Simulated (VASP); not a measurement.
# Pb (Fd-3m) in VASP: single point with PBEsol

Aim: the single point of Pb with PBEsol.

Everything below comes from runs of VASP 6.6.1. Logs are shortened: lines on timing, memory, paths and dates and some standing lists are left out, and cuts for length are marked.

## (1) The cell of the first run

It takes space group Fd-3m (No. 227, cubic). Conventional cell: a = 6.917 Å, b = 6.917 Å, c = 6.917 Å, α = 90.00°, β = 90.00°, γ = 90.00°. Pb (site symmetry -43m) has 4 Pb at 3.00 Å within 3.9 Å.

This isn't the form of Pb at room conditions, which is fcc.

## (2) Single point, PBEsol

File INCAR:

```
PREC     = Accurate       # precision mode
ENCUT    = 500            # plane-wave cutoff, eV
EDIFF    = 1E-6           # SCF threshold, eV
ISMEAR   = -1             # smearing method
SIGMA    = 0.05           # smearing width, eV
LREAL    = F              # projectors in reciprocal space
LASPH    = T              # aspherical terms in the spheres
NELM     = 120            # most SCF steps
ALGO     = Normal         # electronic algorithm
ISIF     = 2              # what is computed and relaxed
LWAVE    = F              # write WAVECAR
LCHARG   = F              # write CHGCAR
GGA      = PS             # functional
NBANDS   = 21             # bands
GGA_COMPAT= F
```

File KPOINTS:

```
Automatic mesh
0
Gamma
  6 6 6
```

File POSCAR:

```
Pb
1.0
   -0.0000000028      3.4586718054      3.4586717997
    3.4586717912      0.0000000057      3.4586717912
    3.4586717997      3.4586718054     -0.0000000028
Pb
2
Direct
    0.4999999977      0.5000000038      0.4999999977
    0.7500000023      0.7499999962      0.7500000023
```

Potentials or basis: VASP PAW PBE potentials, release 64 (Pb_d).

Command:

```
> cat potpaw_PBE.64/Pb_d/POTCAR > POTCAR
> mpirun -np 1 vasp_std > vasp.out
```

OUTCAR:

```text
PREC = Accurate
   ENCUT = 500
   EDIFF = 1E-6
   ISMEAR = -1
   LREAL = F
   LASPH = T
   NELM = 120
   ISIF = 2
   GGA = PS

 ion  position               nearest neighbor table
   1  0.500  0.500  0.500-   2 3.00   2 3.00   2 3.00   2 3.00
   2  0.750  0.750  0.750-   1 3.00   1 3.00   1 3.00   1 3.00

  LATTYP: Found a face centered cubic cell.
 ALAT       =     6.9173435824

  Lattice vectors:

 A1 = (  -0.0000000028,   3.4586718054,   3.4586717997)
 A2 = (   3.4586717912,   0.0000000057,   3.4586717912)
 A3 = (   3.4586717997,   3.4586718054,  -0.0000000028)

Analysis of symmetry for initial positions (statically):
=====================================================================
 Subroutine PRICEL returns:
 Original cell was already a primitive cell.

 Routine SETGRP: Setting up the symmetry group for a
 face centered cubic supercell.

 Subroutine GETGRP returns: Found 48 space group operations
 (whereof 24 operations were pure point group operations)
 out of a pool of 48 trial point group operations.

The static configuration has the point symmetry T_d .
 The point group associated with its full space group is O_h .

Analysis of symmetry for dynamics (positions and initial velocities):
=====================================================================
 Subroutine PRICEL returns:
 Original cell was already a primitive cell.

 Routine SETGRP: Setting up the symmetry group for a
 face centered cubic supercell.

 Subroutine GETGRP returns: Found 48 space group operations
 (whereof 24 operations were pure point group operations)
 out of a pool of 48 trial point group operations.

The dynamic configuration has the point symmetry T_d .
 The point group associated with its full space group is O_h .

 Subroutine INISYM returns: Found 48 space group operations
 (whereof 24 operations are pure point group operations),
 and found     1 'primitive' translations

----------------------------------------------------------------------------------------

                                     Primitive cell

  volume of cell :      82.7481

  direct lattice vectors                    reciprocal lattice vectors
    -0.000000003  3.458671805  3.458671800    -0.144564165  0.144564165  0.144564165
     3.458671791  0.000000006  3.458671791     0.144564165 -0.144564165  0.144564165
     3.458671800  3.458671805 -0.000000003     0.144564165  0.144564165 -0.144564165

  length of vectors
     4.891300571  4.891300555  4.891300571     0.250392478  0.250392479  0.250392478

  position of ions in fractional coordinates (direct lattice)
     0.499999998  0.500000004  0.499999998
     0.750000002  0.749999996  0.750000002

  ion indices of the primitive-cell ions
   primitive index   ion index
                 1           1
                 2           2

----------------------------------------------------------------------------------------

 KPOINTS: Automatic mesh

Automatic generation of k-mesh.
 Grid dimensions read from file:
 generate k-points for:    6    6    6

 Generating k-lattice:

  Cartesian coordinates                     Fractional coordinates (reciprocal lattice)
    -0.024094027  0.024094027  0.024094027     0.166666667  0.000000000  0.000000000
     0.024094028 -0.024094027  0.024094028     0.000000000  0.166666667  0.000000000
     0.024094027  0.024094027 -0.024094027     0.000000000  0.000000000  0.166666667

  Length of vectors
     0.041732080  0.041732080  0.041732080

  Shift w.r.t. Gamma in fractional coordinates (k-lattice)
     0.000000000  0.000000000  0.000000000

 Subroutine IBZKPT returns following result:
 ===========================================

 Found     16 irreducible k-points:

 Following reciprocal coordinates:
            Coordinates               Weight
  0.000000  0.000000  0.000000      1.000000
  0.166667 -0.000000 -0.000000      8.000000
  0.333333 -0.000000 -0.000000      8.000000
  0.500000  0.000000 -0.000000      4.000000
  0.166667  0.166667 -0.000000      6.000000
  0.333333  0.166667 -0.000000     24.000000
[... 8 lines left out ...]
 -0.333333  0.333333  0.166667     24.000000
 -0.333333  0.500000  0.166667     12.000000
   k-points           NKPTS =     16   k-points in BZ     NKDIM =     16   number of bands    NBANDS=     21
   number of dos      NEDOS =    301   number of ions     NIONS =      2
   total plane-waves  NPLWV =  46656
   dimension x,y,z NGX =    36 NGY =   36 NGZ =   36
   dimension x,y,z NGXF=    72 NGYF=   72 NGZF=   72
   ions per type =               2
   NGX,Y,Z   is equivalent  to a cutoff of  12.24, 12.24, 12.24 a.u.
   NGXF,Y,Z  is equivalent  to a cutoff of  24.47, 24.47, 24.47 a.u.
 SYSTEM =  unknown system
   PREC   = accura    normal or accurate (medium, high low for compatibility)
   ISTART =      0    job   : 0-new  1-cont  2-samecut
   ICHARG =      2    charge: 1-file 2-atom 10-const
   ISPIN  =      1    spin polarized calculation?
   LNONCOLLINEAR =      F non collinear calculations
   LSORBIT =      F    spin-orbit coupling
   LASPH  =      T    aspherical Exc in radial PAW
   ENCUT  =  500.0 eV  36.75 Ry    6.06 a.u.   8.92  8.92  8.92*2*pi/ulx,y,z
   NELM   =    120;   NELMIN=  2; NELMDL= -5     # of ELM steps
   EDIFF  = 0.1E-05   stopping-criterion for ELM
   LREAL  =      F    real-space projection
   EDIFFG = 0.1E-04   stopping-criterion for IOM
   NSW    =      0    number of steps for IOM
   IBRION =     -1    ionic relax: 0-MD 1-quasi-New 2-CG
   NFREE  =      0    steps in history (QN), initial steepest desc. (CG)
   ISIF   =      2    stress and relaxation
   ISYM   =      2    0-nonsym 1-usesym 2-fastsym
   POTIM  = 0.5000    time-step for ionic-motion
   TEBEG  =    0.0;   TEEND  =   0.0 temperature during run
   PSTRESS=    0.0 pullay stress
   NELECT =      28.0000    total number of electrons
   NUPDOWN=      -1.0000    fix difference up-down
   EMIN   =  10.00;   EMAX   =-10.00  energy-range for DOS
   EFERMI =   0.00;   METHOD = LEGACY
   ISMEAR =    -1;   SIGMA  =   0.05  broadening in eV -4-tet -1-fermi 0-gaus
   EFERMI_NEDOS =   21; number of points for ismear=-14 and -15
   IALGO  =     38    algorithm
   IMIX   =      4    mixing-type and parameters
     AMIX     =   0.40;   BMIX     =  1.00
     AMIX_MAG =   1.60;   BMIX_MAG =  1.00
  volume/ion in A,a.u.               =      41.37       279.21
  Fermi-wavevector in a.u.,A,eV,Ry     =   1.140796  2.155793 17.706847  1.301417
  Thomas-Fermi vector in A             =   2.277498
   LORBIT       =      0    0 simple, 1 ext, 2 COOP (PROOUT), +10 PAW based schemes
   GGA     = PS    functional components
   LHFCALC =     F    Hartree Fock is set to
   AEXX    =    0.0000 exact exchange contribution
   IVDW    =     0    specifies the selected vdW correction
   LEPSILON=     F    determine dielectric tensor
   LRPA    =     F    only Hartree local field effects (RPA)
 non-spin polarized calculation
  energy-cutoff  :      500.00
  volume of cell :       82.75
 maximum number of plane-waves:      2126
   NGX = 17   NGY = 17   NGZ = 17

 number of electron      27.9999991 magnetization

 Free energy of the ion-electron system (eV)
  ---------------------------------------------------
  ext. energy  EPLUGINS =         0.00000000
  ---------------------------------------------------
  free energy    TOTEN  =        -7.33975246 eV

  energy without entropy =       -7.33140771  energy(sigma->0) =       -7.33558008

 E-fermi :   3.9326     XC(G=0):  -8.5435

 val. band max:        3.9184104424   @ k =   0.1667  -0.0000  -0.0000
 cond. band min:       4.0048960777   @ k =   0.1667  -0.0000  -0.0000
 fundamental gap:      0.0864856353
 Fermi energy:         3.9325927312

 k-point     1 :       0.0000    0.0000    0.0000
  band No.  band energies     occupation
      1     -13.0808      2.00000
      2     -13.0808      2.00000
      3     -13.0808      2.00000
      4     -13.0054      2.00000
      5     -13.0054      2.00000
      6     -12.5910      2.00000
[... 13 lines left out ...]
     20      11.9326      0.00000
     21      11.9326      0.00000

 k-point     2 :       0.1667   -0.0000   -0.0000
  band No.  band energies     occupation
      1     -13.1025      2.00000
      2     -13.1025      2.00000
      3     -13.0747      2.00000
      4     -12.9731      2.00000
      5     -12.9731      2.00000
      6     -12.6274      2.00000
[... 13 lines left out ...]
     20      11.1204      0.00000
     21      11.1204      0.00000

 k-point     3 :       0.3333   -0.0000   -0.0000
  band No.  band energies     occupation
      1     -13.1224      2.00000
      2     -13.1224      2.00000
      3     -13.0621      2.00000
      4     -12.9359      2.00000
      5     -12.9359      2.00000
      6     -12.6572      2.00000
[... 13 lines left out ...]
     20      11.3984      0.00000
     21      11.3984      0.00000

 k-point     4 :       0.5000    0.0000   -0.0000
  band No.  band energies     occupation
      1     -13.1275      2.00000
      2     -13.1275      2.00000
      3     -13.0554      2.00000
      4     -12.9247      2.00000
      5     -12.9247      2.00000
      6     -12.6644      2.00000
[... 13 lines left out ...]
     20      11.8032      0.00000
     21      12.3557      0.00000

 k-point     5 :       0.1667    0.1667   -0.0000
  band No.  band energies     occupation
      1     -13.0992      2.00000
      2     -13.0992      2.00000
      3     -13.0970      2.00000
      4     -12.9757      2.00000
      5     -12.9369      2.00000
      6     -12.6967      2.00000
[... 13 lines left out ...]
     20       9.8437      0.00000
     21      12.5653      0.00000
[... 190 lines left out ...]
     20      12.0531      0.00000
     21      14.1569      0.00000

 k-point    14 :       0.5000    0.3333    0.1667
  band No.  band energies     occupation
      1     -13.1554      2.00000
      2     -13.1488      2.00000
      3     -13.0125      2.00000
      4     -12.8967      2.00000
      5     -12.8347      2.00000
      6     -12.8054      2.00000
[... 13 lines left out ...]
     20      11.6103      0.00000
     21      12.9701      0.00000

 k-point    15 :      -0.3333    0.3333    0.1667
  band No.  band energies     occupation
      1     -13.1738      2.00000
      2     -13.1546      2.00000
      3     -12.9714      2.00000
      4     -12.8620      2.00000
      5     -12.8224      2.00000
      6     -12.8134      2.00000
[... 13 lines left out ...]
     20      12.8060      0.00000
     21      12.8092      0.00000

 k-point    16 :      -0.3333    0.5000    0.1667
  band No.  band energies     occupation
      1     -13.1655      2.00000
      2     -13.1655      2.00000
      3     -12.9300      2.00000
      4     -12.9300      2.00000
      5     -12.7923      2.00000
      6     -12.7923      2.00000
[... 13 lines left out ...]
     20      12.4574      0.00000
     21      13.6720      0.00000

------------------------ aborting loop because EDIFF is reached ----------------------------------------

  FORCE on cell =-STRESS in cart. coord.  units (eV):
  Direction    XX          YY          ZZ          XY          YZ          ZX
  --------------------------------------------------------------------------------------
  -------------------------------------------------------------------------------------
  Total       -0.0326924     -0.0326924     -0.0326924     -0.0000000     -0.0000000      0.0000000
  in kB       -0.6329936     -0.6329937     -0.6329936     -0.0000000     -0.0000000      0.0000000
  external PRESSURE =      -0.6329937 kB  Pullay stress =       0.0000000 kB

 VOLUME and BASIS-vectors are now :
 -----------------------------------------------------------------------------
  energy-cutoff  :      500.00
  volume of cell :       82.75
      direct lattice vectors                 reciprocal lattice vectors
    -0.000000003  3.458671805  3.458671800    -0.144564165  0.144564165  0.144564165
     3.458671791  0.000000006  3.458671791     0.144564165 -0.144564165  0.144564165
     3.458671800  3.458671805 -0.000000003     0.144564165  0.144564165 -0.144564165

 POSITION                                       TOTAL-FORCE (eV/Angst)
 -----------------------------------------------------------------------------------
      3.45867      3.45867      3.45867        -0.000000      0.000000     -0.000000
      5.18801      5.18801      5.18801         0.000000     -0.000000      0.000000
 -----------------------------------------------------------------------------------
    total drift:                               -0.000005      0.000012     -0.000002

  FREE ENERGIE OF THE ION-ELECTRON SYSTEM (eV)
  ---------------------------------------------------
  free  energy   TOTEN  =        -7.3397524552 eV

  energy  without entropy=       -7.3314077055  energy(sigma->0) =       -7.33558008
```

Wall time 30 s (1 thread of Intel Xeon 8481C, shared host); peak memory 0.2 GiB.

Results:

* Free energy: -7.3398 eV
* Pressure: -0.1 GPa
* Band gap on the k mesh: zero (bands 14 and 15 overlap by 1.12 eV)

Caveat: the PAW data sets were made with another functional, which shifts forces and pressure a little; spin-orbit coupling is left out, which moves the levels of the heavy elements.

The gap in the log of VASP goes by the Fermi energy; the results here count the filled bands.